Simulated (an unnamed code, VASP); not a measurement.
Ga in VASP and in the unnamed code

Contents of INCAR:

```
PREC     = Accurate       # precision mode
ENCUT    = 520            # plane-wave cutoff, eV
EDIFF    = 1E-7           # SCF threshold, eV
ISMEAR   = 0              # smearing method
SIGMA    = 0.15           # smearing width, eV
LREAL    = F              # projectors in reciprocal space
LASPH    = T              # aspherical terms in the spheres
NELM     = 80             # most SCF steps
ALGO     = Fast           # electronic algorithm
ISIF     = 2              # what is computed and relaxed
LWAVE    = F              # write WAVECAR
LCHARG   = T              # write CHGCAR
GGA      = PS             # functional
LELF     = T              # ELF
LVHAR    = T            
NBANDS   = 12             # bands
```

The input KPOINTS:

```
Automatic mesh
0
Gamma
  26 26 26
```

POSCAR

```
Ga
1.0
   -1.3813508781      1.3813508781      2.3026942042
    1.3813508781     -1.3813508781      2.3026942042
    1.3813508781      1.3813508781     -2.3026942042
Ga
1
Direct
    0.0000000000      0.0000000000      0.0000000000
```

Input for the unnamed code:

```yaml
crystal:
  lattice:
    - [-1.3813508781, 1.3813508781, 2.3026942042]
    - [1.3813508781, -1.3813508781, 2.3026942042]
    - [1.3813508781, 1.3813508781, -2.3026942042]
  atoms:
    - { symbol: Ga, position: [0.0, 0.0, 0.0] }
basis:
  ecutwfc: 420
kpoints:
  mp_grid: { grid: [26, 26, 26] }
hamiltonian:
  xc: pbesol
scf:
  occupations: { method: gaussian, width: 0.15 }
output:
  forces: true
  stress: true
  eigenvalues: true
```

Alike in both runs: task single point; functional PBEsol; k mesh 26 × 26 × 26; occupations gaussian, width 0.15 eV; no spin polarisation.

```csv
,VASP,unnamed code
version,VASP 6.6.1,unnamed code
potentials or method,"VASP PAW PBE potentials, release 64 (Ga_d)","scalar-relativistic, plane waves, PAW"
plane-wave cutoff (eV),520,420
valence electrons in the cell,13,13
```

|  | VASP | unnamed code | unnamed code less VASP |
| --- | --- | --- | --- |
| gap on the k mesh at the Fermi level (eV) | none | none | - |
| pressure (GPa) | 0.5 | 0.5 | 0.00 |
| traceless stress, the component that is largest in VASP (GPa) | -0.85 | -0.85 | +0.005 |

VASP's potentials were made for PBE, not for PBEsol. A gap of «none» marks a metal or a gap that the smearing closes. With one functional, cell and mesh, what is left measures potentials, basis and numerics.

Run times:

|  | VASP | unnamed code |
| --- | --- | --- |
| wall time | not given | 12 s |
| run on | 1 core | 1 thread |
| processor | Intel Xeon 6975P-C (Granite Rapids) | Arm Neoverse V2 |
| launch command | `mpirun -np 1 vasp_std > vasp.out` | `dft run input.yaml --threads 1 --pin off --max-ram 2560MiB --backend cpu --events-out ev --progress --plain --runs-dir out` |

Each time is that of a single run on a shared host, so it is rough. A run may also have computed things that aren't shown. The unnamed code was a development build. These times show the scale of the cost.
